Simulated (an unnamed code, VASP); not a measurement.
One calculation of Sc, two programs

```
CELL_PARAMETERS angstrom
5.19539 0.00000 0.00000
-2.59769 4.49934 0.00000
0.00000 0.00000 3.24547
ATOMIC_POSITIONS crystal
Sc 0.00000 0.00000 0.00000
Sc 0.33333 0.66667 0.50000
Sc 0.66667 0.33333 0.50000
```

Alike in both runs: task single point; functional revPBE; k mesh 8 × 8 × 11; occupations fermi-dirac, width 0.1 eV; no spin polarisation.

```csv
,VASP,unnamed code
version,VASP 6.6.1,unnamed code
potentials or method,"VASP PAW PBE potentials, release 64 (Sc_sv)","plane waves (420 eV) with PAW, scalar-relativistic"
plane-wave cutoff (eV),520,420
valence electrons in the cell,33,33
```

```tsv
	VASP	unnamed code	unnamed code less VASP
pressure (GPa)	0.0	0.0	-0.03
```

VASP's potentials were made for PBE, not for revPBE.
